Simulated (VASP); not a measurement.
# In2Ge2O3 (P4/mmm) in VASP: single point with PBE

Aim: the single point of In2Ge2O3 with PBE.

Program: VASP 6.6.1. These are calculated values, not measurements. Logs are shortened: lines on timing, memory, paths and dates and some standing lists are left out, and cuts for length are marked.

## 1. The cell of the first run

It takes space group P4/mmm (No. 123, tetragonal). Conventional cell: a = 4.256 Å, b = 4.256 Å, c = 8.242 Å, α = 90.00°, β = 90.00°, γ = 90.00°. In (site symmetry 4mm) has 1 In at 2.70 Å and 1 Ge at 2.77 Å and 8 O at 3.30 to 3.50 Å within 3.6 Å. Ge (site symmetry 4/mmm) has 4 O at 2.13 Å within 2.8 Å. Ge (site symmetry 4/mmm) has 4 O at 2.13 Å and 2 In at 2.77 Å within 2.8 Å. O (site symmetry 4/mmm) has 8 In at 3.30 Å and 2 Ge at 4.12 Å and 4 O at 4.26 Å within 4.3 Å. Within 2.8 Å of O (site symmetry mmm) lie 4 Ge at 2.13 Å.

The cell was generated, and may not be a known phase.

## 2. Single point, PBE

The input, INCAR:

```
SYSTEM = In2Ge2O3
PREC = Accurate
ENCUT = 600
EDIFF = 1E-6
ISMEAR = 0
SIGMA = 0.15
LREAL = .False.
LASPH = .True.
NELM = 120
ALGO = Normal
ISIF = 2
LWAVE = .False.
LCHARG = .False.
GGA = PE
NBANDS = 45
GGA_COMPAT = .False.
```

The input, KPOINTS:

```
regular mesh
0
Gamma
  3 3 2
  0 0 0
```

The input, POSCAR:

```
In2Ge2O3
1.0
    4.2559785258      0.0000000000      0.0000000000
    0.0000000000      4.2559785258      0.0000000000
    0.0000000000      0.0000000000      8.2417445855
In Ge O
2 2 3
Direct
    0.0000000000      0.0000000000      0.6635348565
    0.0000000000      0.0000000000      0.3364651435
    0.5000000000      0.5000000000      0.0000000000
    0.0000000000      0.0000000000      0.0000000000
    0.5000000000      0.5000000000      0.5000000000
    0.0000000000      0.5000000000      0.0000000000
    0.5000000000      0.0000000000      0.0000000000
```

Potentials or basis: VASP PAW PBE potentials, release 64 (In_d, Ge_d, O).

Run with:

```sh
$ cat potpaw_PBE.64/In_d/POTCAR potpaw_PBE.64/Ge_d/POTCAR potpaw_PBE.64/O/POTCAR > POTCAR
$ mpirun -np 1 vasp_std > vasp.out
```

OUTCAR:

```text
SYSTEM = In2Ge2O3
   PREC = Accurate
   ENCUT = 600
   EDIFF = 1E-6
   ISMEAR = 0
   LREAL = .False.
   LASPH = .True.
   NELM = 120
   ISIF = 2
   GGA = PE

 ion  position               nearest neighbor table
   1  0.000  0.000  0.664-   2 2.70   4 2.77
   2  0.000  0.000  0.336-   1 2.70   4 2.77
   3  0.500  0.500  0.000-   6 2.13   7 2.13   7 2.13   6 2.13
   4  0.000  0.000  0.000-   6 2.13   7 2.13   6 2.13   7 2.13   1 2.77   2 2.77
   5  0.500  0.500  0.500-
   6  0.000  0.500  0.000-   3 2.13   4 2.13   4 2.13   3 2.13
   7  0.500  0.000  0.000-   3 2.13   4 2.13   3 2.13   4 2.13

  LATTYP: Found a simple tetragonal cell.
 ALAT       =     4.2559785258
 C/A-ratio  =     1.9365099085

  Lattice vectors:

 A1 = (   4.2559785258,   0.0000000000,   0.0000000000)
 A2 = (   0.0000000000,   4.2559785258,   0.0000000000)
 A3 = (   0.0000000000,   0.0000000000,   8.2417445855)

Analysis of symmetry for initial positions (statically):
=====================================================================
 Subroutine PRICEL returns:
 Original cell was already a primitive cell.

 Routine SETGRP: Setting up the symmetry group for a
 simple tetragonal supercell.

 Subroutine GETGRP returns: Found 16 space group operations
 (whereof 16 operations were pure point group operations)
 out of a pool of 16 trial point group operations.

The static configuration has the point symmetry D_4h.

Analysis of symmetry for dynamics (positions and initial velocities):
=====================================================================
 Subroutine PRICEL returns:
 Original cell was already a primitive cell.

 Routine SETGRP: Setting up the symmetry group for a
 simple tetragonal supercell.

 Subroutine GETGRP returns: Found 16 space group operations
 (whereof 16 operations were pure point group operations)
 out of a pool of 16 trial point group operations.

The dynamic configuration has the point symmetry D_4h.

 Subroutine INISYM returns: Found 16 space group operations
 (whereof 16 operations are pure point group operations),
 and found     1 'primitive' translations

----------------------------------------------------------------------------------------

                                     Primitive cell

  volume of cell :     149.2856

  direct lattice vectors                    reciprocal lattice vectors
     4.255978526  0.000000000  0.000000000     0.234963592  0.000000000  0.000000000
     0.000000000  4.255978526  0.000000000     0.000000000  0.234963592  0.000000000
     0.000000000  0.000000000  8.241744585     0.000000000  0.000000000  0.121333534

  length of vectors
     4.255978526  4.255978526  8.241744585     0.234963592  0.234963592  0.121333534

  position of ions in fractional coordinates (direct lattice)
     0.000000000  0.000000000  0.663534856
     0.000000000  0.000000000  0.336465143
     0.500000000  0.500000000  0.000000000
     0.000000000  0.000000000  0.000000000
     0.500000000  0.500000000  0.500000000
     0.000000000  0.500000000  0.000000000
     0.500000000  0.000000000  0.000000000

  ion indices of the primitive-cell ions
   primitive index   ion index
                 1           1
                 2           2
                 3           3
                 4           4
                 5           5
                 6           6
                 7           7

----------------------------------------------------------------------------------------

 KPOINTS: regular mesh

Automatic generation of k-mesh.
 Grid dimensions read from file:
 generate k-points for:    3    3    2

 Generating k-lattice:

  Cartesian coordinates                     Fractional coordinates (reciprocal lattice)
     0.078321197  0.000000000  0.000000000     0.333333333  0.000000000  0.000000000
     0.000000000  0.078321197  0.000000000     0.000000000  0.333333333  0.000000000
     0.000000000  0.000000000  0.060666767     0.000000000  0.000000000  0.500000000

  Length of vectors
     0.078321197  0.078321197  0.060666767

  Shift w.r.t. Gamma in fractional coordinates (k-lattice)
     0.000000000  0.000000000  0.000000000

 Subroutine IBZKPT returns following result:
 ===========================================

 Found      6 irreducible k-points:

 Following reciprocal coordinates:
            Coordinates               Weight
  0.000000  0.000000  0.000000      1.000000
  0.333333  0.000000  0.000000      4.000000
  0.333333  0.333333  0.000000      4.000000
  0.000000  0.000000  0.500000      1.000000
  0.333333  0.000000  0.500000      4.000000
  0.333333  0.333333  0.500000      4.000000
   k-points           NKPTS =      6   k-points in BZ     NKDIM =      6   number of bands    NBANDS=     45
   number of dos      NEDOS =    301   number of ions     NIONS =      7
   total plane-waves  NPLWV =  90720
   dimension x,y,z NGX =    36 NGY =   36 NGZ =   70
   dimension x,y,z NGXF=    72 NGYF=   72 NGZF=  140
   ions per type =               2   2   3
   NGX,Y,Z   is equivalent  to a cutoff of  14.06, 14.06, 14.12 a.u.
   NGXF,Y,Z  is equivalent  to a cutoff of  28.12, 28.12, 28.24 a.u.
 SYSTEM =  In2Ge2O3
   PREC   = accura    normal or accurate (medium, high low for compatibility)
   ISTART =      0    job   : 0-new  1-cont  2-samecut
   ICHARG =      2    charge: 1-file 2-atom 10-const
   ISPIN  =      1    spin polarized calculation?
   LNONCOLLINEAR =      F non collinear calculations
   LSORBIT =      F    spin-orbit coupling
   LASPH  =      T    aspherical Exc in radial PAW
   ENCUT  =  600.0 eV  44.10 Ry    6.64 a.u.   8.50  8.50 16.46*2*pi/ulx,y,z
   NELM   =    120;   NELMIN=  2; NELMDL= -5     # of ELM steps
   EDIFF  = 0.1E-05   stopping-criterion for ELM
   LREAL  =      F    real-space projection
   EDIFFG = 0.1E-04   stopping-criterion for IOM
   NSW    =      0    number of steps for IOM
   IBRION =     -1    ionic relax: 0-MD 1-quasi-New 2-CG
   NFREE  =      0    steps in history (QN), initial steepest desc. (CG)
   ISIF   =      2    stress and relaxation
   ISYM   =      2    0-nonsym 1-usesym 2-fastsym
   POTIM  = 0.5000    time-step for ionic-motion
   TEBEG  =    0.0;   TEEND  =   0.0 temperature during run
   PSTRESS=    0.0 pullay stress
   NELECT =      72.0000    total number of electrons
   NUPDOWN=      -1.0000    fix difference up-down
   EMIN   =  10.00;   EMAX   =-10.00  energy-range for DOS
   EFERMI =   0.00;   METHOD = LEGACY
   ISMEAR =     0;   SIGMA  =   0.15  broadening in eV -4-tet -1-fermi 0-gaus
   EFERMI_NEDOS =   21; number of points for ismear=-14 and -15
   IALGO  =     38    algorithm
   IMIX   =      4    mixing-type and parameters
     AMIX     =   0.40;   BMIX     =  1.00
     AMIX_MAG =   1.60;   BMIX_MAG =  1.00
  volume/ion in A,a.u.               =      21.33       143.92
  Fermi-wavevector in a.u.,A,eV,Ry     =   1.283846  2.426117 22.425953  1.648261
  Thomas-Fermi vector in A             =   2.416075
   LORBIT       =      0    0 simple, 1 ext, 2 COOP (PROOUT), +10 PAW based schemes
   GGA     = PE    functional components
   LHFCALC =     F    Hartree Fock is set to
   AEXX    =    0.0000 exact exchange contribution
   IVDW    =     0    specifies the selected vdW correction
   LEPSILON=     F    determine dielectric tensor
   LRPA    =     F    only Hartree local field effects (RPA)
 non-spin polarized calculation
 Gauss-broadening in eV      SIGMA  =   0.15
  energy-cutoff  :      600.00
  volume of cell :      149.29
 maximum number of plane-waves:      5017
 NGX is ok and might be reduce to    36

 number of electron      71.9999994 magnetization

 Free energy of the ion-electron system (eV)
  ---------------------------------------------------
  ext. energy  EPLUGINS =         0.00000000
  ---------------------------------------------------
  free energy    TOTEN  =       -29.97416766 eV

  energy without entropy =      -29.94263707  energy(sigma->0) =      -29.95840237

 E-fermi :   3.3614     XC(G=0):  -9.1480

 val. band max:        3.1848842774   @ k =   0.3333   0.0000   0.5000
 cond. band min:       3.4066511535   @ k =   0.3333   0.0000   0.5000
 fundamental gap:      0.2217668761
 Fermi energy:         3.3613852580

 k-point     1 :       0.0000    0.0000    0.0000
  band No.  band energies     occupation
      1     -21.4944      2.00000
      2     -21.3865      2.00000
      3     -21.3478      2.00000
      4     -21.2873      2.00000
      5     -21.2873      2.00000
      6     -21.2120      2.00000
[... 37 lines left out ...]
     44      10.4113      0.00000
     45      10.8865      0.00000

 k-point     2 :       0.3333    0.0000    0.0000
  band No.  band energies     occupation
      1     -21.4446      2.00000
      2     -21.3757      2.00000
      3     -21.3141      2.00000
      4     -21.2876      2.00000
      5     -21.2861      2.00000
      6     -21.2278      2.00000
[... 37 lines left out ...]
     44       8.7955      0.00000
     45       9.4165      0.00000

 k-point     3 :       0.3333    0.3333    0.0000
  band No.  band energies     occupation
      1     -21.4114      2.00000
      2     -21.3816      2.00000
      3     -21.3029      2.00000
      4     -21.2896      2.00000
      5     -21.2881      2.00000
      6     -21.2168      2.00000
[... 37 lines left out ...]
     44       7.6474      0.00000
     45       7.8279      0.00000

 k-point     4 :       0.0000    0.0000    0.5000
  band No.  band energies     occupation
      1     -21.4944      2.00000
      2     -21.3865      2.00000
      3     -21.3478      2.00000
      4     -21.2873      2.00000
      5     -21.2873      2.00000
      6     -21.2119      2.00000
[... 37 lines left out ...]
     44      10.6059      0.00000
     45      10.8650      0.00000

 k-point     5 :       0.3333    0.0000    0.5000
  band No.  band energies     occupation
      1     -21.4446      2.00000
      2     -21.3757      2.00000
      3     -21.3141      2.00000
      4     -21.2876      2.00000
      5     -21.2861      2.00000
      6     -21.2278      2.00000
[... 37 lines left out ...]
     44       9.5399      0.00000
     45      10.0281      0.00000

 k-point     6 :       0.3333    0.3333    0.5000
  band No.  band energies     occupation
      1     -21.4114      2.00000
      2     -21.3816      2.00000
      3     -21.3028      2.00000
      4     -21.2896      2.00000
      5     -21.2881      2.00000
      6     -21.2168      2.00000
[... 37 lines left out ...]
     44       8.1233      0.00000
     45      10.1955      0.00000

------------------------ aborting loop because EDIFF is reached ----------------------------------------

  FORCE on cell =-STRESS in cart. coord.  units (eV):
  Direction    XX          YY          ZZ          XY          YZ          ZX
  --------------------------------------------------------------------------------------
  -------------------------------------------------------------------------------------
  Total        0.3466593      0.3466593      0.4077843      0.0000000      0.0000000      0.0000000
  in kB        3.7204496      3.7204496      4.3764613      0.0000000      0.0000000      0.0000000
  external PRESSURE =       3.9391201 kB  Pullay stress =       0.0000000 kB

 VOLUME and BASIS-vectors are now :
 -----------------------------------------------------------------------------
  energy-cutoff  :      600.00
  volume of cell :      149.29
      direct lattice vectors                 reciprocal lattice vectors
     4.255978526  0.000000000  0.000000000     0.234963592  0.000000000  0.000000000
     0.000000000  4.255978526  0.000000000     0.000000000  0.234963592  0.000000000
     0.000000000  0.000000000  8.241744585     0.000000000  0.000000000  0.121333534

 POSITION                                       TOTAL-FORCE (eV/Angst)
 -----------------------------------------------------------------------------------
      0.00000      0.00000      5.46868        -0.000000     -0.000000      0.030420
      0.00000      0.00000      2.77306         0.000000      0.000000     -0.030420
      2.12799      2.12799      0.00000         0.000000     -0.000000      0.000000
      0.00000      0.00000      0.00000         0.000000     -0.000000      0.000000
      2.12799      2.12799      4.12087         0.000000     -0.000000      0.000000
      0.00000      2.12799      0.00000         0.000000     -0.000000      0.000000
      2.12799      0.00000      0.00000         0.000000     -0.000000      0.000000
 -----------------------------------------------------------------------------------
    total drift:                                0.000000      0.000000     -0.000000

  FREE ENERGIE OF THE ION-ELECTRON SYSTEM (eV)
  ---------------------------------------------------
  free  energy   TOTEN  =       -29.9741676608 eV

  energy  without entropy=      -29.9426370743  energy(sigma->0) =      -29.95840237
```

Run time: 74 s. Hardware: 1 thread of Intel Xeon (Emerald Rapids), shared host; peak memory 0.3 GiB.

Results:

```
Free energy            : -29.9742 eV
Pressure               : 0.4 GPa
Largest force          : 0.030 eV/Å
Band gap on the k mesh : zero (bands 36 and 37 overlap by 0.11 eV)
```

Forces in eV/Å, atoms in the order of the input:
```
In   0.000  0.000  0.030
In   0.000  0.000 -0.030
Ge   0.000  0.000  0.000
Ge   0.000  0.000  0.000
O    0.000  0.000  0.000
O    0.000  0.000  0.000
O    0.000  0.000  0.000
```

Levels at points of the mesh, in eV from the Fermi level:
```csv
k point,band 34,band 35,band 36,band 37,band 38,band 39
"(0.00, 0.00, 0.00)",-0.65,-0.65,-0.26,2.11,2.55,3.39
"(0.00, 0.00, 0.50)",-0.66,-0.66,0.16,0.19,2.43,3.83
```

Caveat: the k points lie up to 0.49 Å⁻¹ apart; spin-orbit coupling is left out, which moves the levels of the heavy elements.

The gap in the log of VASP goes by the Fermi energy; the results here count the filled bands.